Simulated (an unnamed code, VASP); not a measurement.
V in VASP and in the unnamed code

```xyz
3
Lattice="4.2981 0.0000 0.0000 -2.1490 3.7222 0.0000 0.0000 0.0000 2.3133" Properties=species:S:1:pos:R:3 pbc="T T T"
V    -2.1490    3.7222    0.0000
V     0.0000    2.4815    1.1566
V     2.1490    1.2407    1.1566
```

Alike in both runs: task single point; functional RPBE; k mesh 9 × 9 × 15; occupations fermi-dirac, width 0.1 eV; no spin polarisation.

```csv
,VASP,unnamed code
version,VASP 6.6.1,unnamed code
potentials or method,"VASP PAW PBE potentials, release 64 (V_sv)","plane waves (420 eV) with PAW, scalar-relativistic"
plane-wave cutoff (eV),520,420
valence electrons in the cell,39,39
```

VASP gave:

```
pressure (GPa)                                                : 27.2
traceless stress, the component that is largest in VASP (GPa) : 0.91
```

Which values does the unnamed code return?

Pressure (GPa): 26.6; traceless stress, the component that is largest in VASP (GPa): 0.50.

VASP's potentials were made for PBE, not for RPBE.
